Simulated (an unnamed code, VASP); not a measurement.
# BP in VASP and in the unnamed code

```
CELL_PARAMETERS angstrom
-0.01123 2.23977 2.23977
2.23977 -0.01123 2.23977
2.23977 2.23977 -0.01123
ATOMIC_POSITIONS crystal
B 0.00023 0.00023 0.00023
P 0.74977 0.74977 0.74977
```

Change from the starting cell: equal xy, yz and zx engineering shears of -0.5 %.

Alike in both runs: functional LDA; k mesh 8 × 8 × 8; no spin polarisation.

The unnamed code relaxed the structure, and its values are those at the end. VASP's run is a single point on that final structure, the one shown.

|  | VASP | unnamed code |
| --- | --- | --- |
| version | VASP 6.6.1 | unnamed code |
| potentials or method | VASP PAW LDA potentials, release 64 (B, P), cutoff 500 eV | all-electron LAPW, scalar-relativistic |
| occupations | gaussian, width 0.01 eV | fixed |

```csv
,VASP,unnamed code,unnamed code less VASP
gap on the k mesh at the Fermi level (eV),1.14,1.14,+0.002
pressure (GPa),-0.1,0.0,+0.09
```

LDA's correlation is that of Perdew and Zunger in VASP and of Perdew and Wang (1992) in the unnamed code. The unnamed code ran all-electron here, and VASP with PAW potentials.

Time and hardware:

- unnamed code: 25 s of wall time on 1 thread of an Arm Neoverse V1, started by `dft run input.yaml --threads 1 --pin off --max-ram 3072MiB --backend cpu --events-out ev --progress --plain --runs-dir out`.

Each time is that of a single run on a host shared with other jobs, which can slow it. The unnamed code's time covers its whole relaxation, of 3 steps. The unnamed code was a development build. These times show the scale of the cost.
